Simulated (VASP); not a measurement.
# TiC (Fm-3m) in VASP: single point with PBE

Aim: the single point of TiC with PBE.

All numbers are computed with VASP 6.6.1; they aren't measurements. Logs are shortened: lines on timing, memory, paths and dates and some standing lists are left out, and cuts for length are marked.

**1. The cell of the first run**

The structure is cubic, space group Fm-3m (No. 225). Conventional cell: a = 4.333 Å, b = 4.333 Å, c = 4.333 Å, α = 90.00°, β = 90.00°, γ = 90.00°. Ti (site symmetry m-3m) has 6 C at 2.17 Å within 2.9 Å. Within 2.9 Å of C (site symmetry m-3m) lie 6 Ti at 2.17 Å.

**2. Single point, PBE**

File INCAR:

```
SYSTEM = TiC
ALGO = Normal
EDIFF = 1E-6
ENCUT = 600
GGA = PE
GGA_COMPAT = .FALSE.
ISIF = 2
ISMEAR = 0
LASPH = .TRUE.
LCHARG = .FALSE.
LREAL = .FALSE.
LWAVE = .FALSE.
NBANDS = 15
NELM = 120
PREC = Accurate
SIGMA = 0.1
```

File KPOINTS:

```
k-points
0
G
  16 16 16
  0 0 0
```

File POSCAR:

```
TiC
1.0
    0.0000000000      2.1662958893      2.1662958893
    2.1662958893      0.0000000000      2.1662958893
    2.1662958893      2.1662958893      0.0000000000
Ti C
1 1
Direct
    0.0000000000      0.0000000000      0.0000000000
    0.5000000000      0.5000000000      0.5000000000
```

Potentials or basis: VASP PAW PBE potentials, release 64 (Ti_sv, C).

Command:

```sh
cat potpaw_PBE.64/Ti_sv/POTCAR potpaw_PBE.64/C/POTCAR > POTCAR
mpirun -np 1 vasp_std > vasp.out
```

OUTCAR:

```text
SYSTEM = TiC
   EDIFF = 1E-6
   ENCUT = 600
   GGA = PE
   ISIF = 2
   ISMEAR = 0
   LASPH = .TRUE.
   LREAL = .FALSE.
   NELM = 120
   PREC = Accurate

 ion  position               nearest neighbor table
   1  0.000  0.000  0.000-   2 2.17   2 2.17   2 2.17   2 2.17   2 2.17   2 2.17
   2  0.500  0.500  0.500-   1 2.17   1 2.17   1 2.17   1 2.17   1 2.17   1 2.17

  LATTYP: Found a face centered cubic cell.
 ALAT       =     4.3325917786

  Lattice vectors:

 A1 = (   0.0000000000,   2.1662958893,   2.1662958893)
 A2 = (   2.1662958893,   0.0000000000,   2.1662958893)
 A3 = (   2.1662958893,   2.1662958893,   0.0000000000)

Analysis of symmetry for initial positions (statically):
=====================================================================
 Subroutine PRICEL returns:
 Original cell was already a primitive cell.

 Routine SETGRP: Setting up the symmetry group for a
 face centered cubic supercell.

 Subroutine GETGRP returns: Found 48 space group operations
 (whereof 48 operations were pure point group operations)
 out of a pool of 48 trial point group operations.

The static configuration has the point symmetry O_h .

Analysis of symmetry for dynamics (positions and initial velocities):
=====================================================================
 Subroutine PRICEL returns:
 Original cell was already a primitive cell.

 Routine SETGRP: Setting up the symmetry group for a
 face centered cubic supercell.

 Subroutine GETGRP returns: Found 48 space group operations
 (whereof 48 operations were pure point group operations)
 out of a pool of 48 trial point group operations.

The dynamic configuration has the point symmetry O_h .

 Subroutine INISYM returns: Found 48 space group operations
 (whereof 48 operations are pure point group operations),
 and found     1 'primitive' translations

----------------------------------------------------------------------------------------

                                     Primitive cell

  volume of cell :      20.3322

  direct lattice vectors                    reciprocal lattice vectors
     0.000000000  2.166295889  2.166295889    -0.230808729  0.230808729  0.230808729
     2.166295889  0.000000000  2.166295889     0.230808729 -0.230808729  0.230808729
     2.166295889  2.166295889  0.000000000     0.230808729  0.230808729 -0.230808729

  length of vectors
     3.063605027  3.063605027  3.063605027     0.399772445  0.399772445  0.399772445

  position of ions in fractional coordinates (direct lattice)
[... 90 lines left out ...]
   NELECT =      16.0000    total number of electrons
   NUPDOWN=      -1.0000    fix difference up-down
   EMIN   =  10.00;   EMAX   =-10.00  energy-range for DOS
   EFERMI =   0.00;   METHOD = LEGACY
   ISMEAR =     0;   SIGMA  =   0.10  broadening in eV -4-tet -1-fermi 0-gaus
   EFERMI_NEDOS =   21; number of points for ismear=-14 and -15
   IALGO  =     38    algorithm
   IMIX   =      4    mixing-type and parameters
     AMIX     =   0.40;   BMIX     =  1.00
     AMIX_MAG =   1.60;   BMIX_MAG =  1.00
  volume/ion in A,a.u.               =      10.17        68.60
  Fermi-wavevector in a.u.,A,eV,Ry     =   1.511427  2.856182 31.081289  2.284410
  Thomas-Fermi vector in A             =   2.621485
   LORBIT       =      0    0 simple, 1 ext, 2 COOP (PROOUT), +10 PAW based schemes
   GGA     = PE    functional components
   LHFCALC =     F    Hartree Fock is set to
   AEXX    =    0.0000 exact exchange contribution
   IVDW    =     0    specifies the selected vdW correction
   LEPSILON=     F    determine dielectric tensor
   LRPA    =     F    only Hartree local field effects (RPA)
 non-spin polarized calculation
 Gauss-broadening in eV      SIGMA  =   0.10
  energy-cutoff  :      600.00
  volume of cell :       20.33
 maximum number of plane-waves:       700
   NGX = 13   NGY = 13   NGZ = 13

 number of electron      16.0000000 magnetization

 Free energy of the ion-electron system (eV)
  ---------------------------------------------------
  ext. energy  EPLUGINS =         0.00000000
  ---------------------------------------------------
  free energy    TOTEN  =       -18.71008637 eV

  energy without entropy =      -18.70805052  energy(sigma->0) =      -18.70906845

 E-fermi :   9.3970     XC(G=0): -12.6935

 val. band max:        9.3781878281   @ k =  -0.0625   0.0625   0.0000
 cond. band min:       9.3993995270   @ k =   0.1250   0.1250   0.0000
 fundamental gap:      0.0212116989
 Fermi energy:         9.3969872673

 k-point     1 :       0.0000    0.0000    0.0000
  band No.  band energies     occupation
      1     -47.1883      2.00000
      2     -23.2133      2.00000
      3     -23.2133      2.00000
      4     -23.2133      2.00000
      5      -2.9899      2.00000
      6      10.0962      0.00000
      7      10.0962      0.00000
      8      10.0962      0.00000
      9      11.0786      0.00000
     10      11.0786      0.00000
     11      11.0786      0.00000
     12      11.1139      0.00000
     13      11.1139      0.00000
     14      19.8734      0.00000
[... 401 lines left out ...]
      2     -23.2598      2.00000
      3     -23.2262      2.00000
      4     -23.2145      2.00000
      5      -2.7574      2.00000
      6       9.1852      1.99725
      7       9.3708      1.28899
      8       9.3782      1.20966
      9      10.2067      0.00000
     10      10.7807      0.00000
     11      11.6676      0.00000
     12      12.2235      0.00000
     13      13.0849      0.00000
     14      20.2811      0.00000
     15      23.5002      0.00000

 [... further k-points ...]

------------------------ aborting loop because EDIFF is reached ----------------------------------------

  FORCE on cell =-STRESS in cart. coord.  units (eV):
  Direction    XX          YY          ZZ          XY          YZ          ZX
  --------------------------------------------------------------------------------------
  -------------------------------------------------------------------------------------
  Total        0.0185245      0.0185245      0.0185245      0.0000000      0.0000000     -0.0000000
  in kB        1.4597355      1.4597355      1.4597355      0.0000000      0.0000000     -0.0000000
  external PRESSURE =       1.4597355 kB  Pullay stress =       0.0000000 kB

 VOLUME and BASIS-vectors are now :
 -----------------------------------------------------------------------------
  energy-cutoff  :      600.00
  volume of cell :       20.33
      direct lattice vectors                 reciprocal lattice vectors
     0.000000000  2.166295889  2.166295889    -0.230808729  0.230808729  0.230808729
     2.166295889  0.000000000  2.166295889     0.230808729 -0.230808729  0.230808729
     2.166295889  2.166295889  0.000000000     0.230808729  0.230808729 -0.230808729

 POSITION                                       TOTAL-FORCE (eV/Angst)
 -----------------------------------------------------------------------------------
      0.00000      0.00000      0.00000        -0.000000     -0.000000      0.000000
      2.16630      2.16630      2.16630         0.000000      0.000000     -0.000000
 -----------------------------------------------------------------------------------
    total drift:                                0.000000     -0.000000     -0.000000

  FREE ENERGIE OF THE ION-ELECTRON SYSTEM (eV)
  ---------------------------------------------------
  free  energy   TOTEN  =       -18.7100863738 eV

  energy  without entropy=      -18.7080505223  energy(sigma->0) =      -18.70906845
```

stdout:

```text
POSCAR found type information on POSCAR TiC
 POSCAR found :  2 types and       2 ions
 scaLAPACK will be used
 LDA part: xc-table for (Slater+PW92), standard interpolation
 POSCAR, INCAR and KPOINTS ok, starting setup
 FFT: planning ... GRIDC
 FFT: planning ... GRID_SOFT
 FFT: planning ... GRID
 WAVECAR not read
 entering main loop
```

Wall time 24 s (1 thread of Intel Xeon 8481C, shared host); peak memory 0.18 GiB.

Results:

```yaml
Free_energy: -18.7101 eV
Pressure: 0.1 GPa
Band_gap_on_the_k_mesh: zero (bands 8 and 9 overlap by 1.10 eV)
```

Levels at points of the mesh, in eV from the Fermi level:
```tsv
k point	band 6	band 7	band 8	band 9	band 10	band 11
(0.00, 0.00, 0.00)	0.70	0.70	0.70	1.68	1.68	1.68
(0.50, 0.00, 0.00)	-5.83	-2.89	-2.89	2.92	2.92	4.10
(0.50, 0.50, 0.00)	-3.42	-1.61	-0.03	-0.03	2.71	3.52
```

The gap in the log of VASP goes by the Fermi energy; the results here count the filled bands.